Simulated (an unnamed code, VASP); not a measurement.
# GaSb in VASP and in the unnamed code

```
Ga Sb
1.0
    -1.69085    2.66010    2.95553
     1.69085   -2.66010    2.95553
     1.69085    2.66010   -2.95553
Ga Sb
1 1
Direct
  0.00000 0.00000 0.00000
  0.50000 0.50000 0.00000
```

Change from the starting cell: volume 26.587 Å^3 an atom, stretch along a over the lengths across it, relative to the relaxed cell 1.0271.

Alike in both runs: task single point; functional PBE; k mesh 18 × 18 × 18; occupations gaussian, width 0.15 eV; no spin polarisation.

```csv
,VASP,unnamed code
version,VASP 6.6.1,unnamed code
potentials or method,"VASP PAW PBE potentials, release 64 (Ga_d, Sb)","scalar-relativistic, plane waves, PAW"
plane-wave cutoff (eV),520,420
valence electrons in the cell,18,28
```

```csv
,VASP,unnamed code,unnamed code less VASP
gap on the k mesh at the Fermi level (eV),none,none,-
pressure (GPa),-4.2,-4.1,+0.04
"traceless stress, the component that is largest in VASP (GPa)",0.46,0.44,-0.019
```

A gap of «none» marks a metal or a gap that the smearing closes. VASP's potentials hold 18 valence electrons a cell and the unnamed code's 28, so a difference there can come from the potentials and not from the codes.

Neither program's run includes spin-orbit coupling.

Time and hardware:

- unnamed code: 15 s of wall time on 2 threads of an Intel Xeon Platinum 8488C (Sapphire Rapids), started by `dft run input.yaml --threads 2 --pin off --max-ram 4096MiB --backend cpu --events-out ev --progress --plain --runs-dir out`.

Each time is that of a single run on a host shared with other jobs, which can slow it. A time includes anything else that the run computed. The unnamed code was a development build.
